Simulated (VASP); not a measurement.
Crystal: Ti3Ag.

```
CELL_PARAMETERS angstrom
4.09881 0.00000 0.00000
0.00000 4.09881 0.00000
0.00000 0.00000 4.09881
ATOMIC_POSITIONS crystal
Ti 0.50000 0.50000 0.00000
Ti 0.50000 0.00000 0.50000
Ti 0.00000 0.50000 0.50000
Ag 0.00000 0.00000 0.00000
```

Program: VASP 6.6.1. Alike in all runs: task single point; no spin polarisation; cell as given; k mesh 5 × 5 × 5; smearing fermi-dirac 0.1 eV.

Q: Order these runs on this cell by their pressure, lowest first.
A. level BLYP; potentials or basis VASP PAW PBE potentials, release 64 (Ti_sv, Ag); cutoff (eV) 500
B. level r2SCAN; potentials or basis VASP PAW PBE potentials, release 64 (Ti_sv, Ag); cutoff (eV) 550
C. level LDA; potentials or basis VASP PAW LDA potentials, release 64 (Ti_sv, Ag); cutoff (eV) 500

A: C (-9.2 GPa), B (-1.3 GPa), A (3.8 GPa).

Caveats: the PAW data sets were made with another functional, which shifts forces and pressure a little (at least some runs); the cell stands under pressure (at least some runs); the cell stands under tension (at least some runs).

Cost: 3 timed runs behind this (inputs of 4 atoms) took 18 s to 2.9 min of wall time each, on one MPI rank of AMD EPYC (Zen 3) or Intel Xeon (Emerald Rapids). The hosts were shared, so the times are rough.
